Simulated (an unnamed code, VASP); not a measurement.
# Two plane-wave programs on P

```xyz
4
Lattice="2.4662 -3.4351 0.0000 2.4662 3.4351 0.0000 0.0000 0.0000 3.4447" Properties=species:S:1:pos:R:3 pbc="T T T"
P     2.4662   -1.7175    1.7224
P     2.4662    1.7175    1.7223
P     0.0000    0.0000    0.0000
P     2.4662    0.0000    0.0000
```

Alike in both runs: functional PBE; k mesh 6 × 6 × 6; occupations gaussian, width 0.1 eV; no spin polarisation.

The unnamed code relaxed the structure, and its values are those at the end. VASP's run is a single point on that final structure, the one shown.

|  | VASP | unnamed code |
| --- | --- | --- |
| version | VASP 6.6.1 | unnamed code |
| potentials or method | VASP PAW PBE potentials, release 64 (P) | scalar-relativistic, plane waves, PAW |
| plane-wave cutoff (eV) | 520 | 420 |
| valence electrons in the cell | 20 | 20 |

The unnamed code gave:

| Property | Result |
| --- | --- |
| gap on the k mesh at the Fermi level (eV) | none |
| pressure (GPa) | -0.2 |

Estimate VASP's values.

gap on the k mesh at the Fermi level (eV): none; pressure (GPa): -0.5.

A gap of «none» marks a metal or a gap that the smearing closes. The functional is the same, so the differences come from potentials, cutoffs and numerics.

How long it took:

- unnamed code: 34 s of wall time on 1 thread of an Arm Neoverse V1, started by `dft run input.yaml --threads 1 --pin off --max-ram 2560MiB --backend cpu --events-out ev --progress --plain --runs-dir out`.

Each time is that of a single run on a shared host, so it is rough. The unnamed code's time covers its whole relaxation, of 13 steps. The unnamed code was a development build. These times show the scale of the cost.
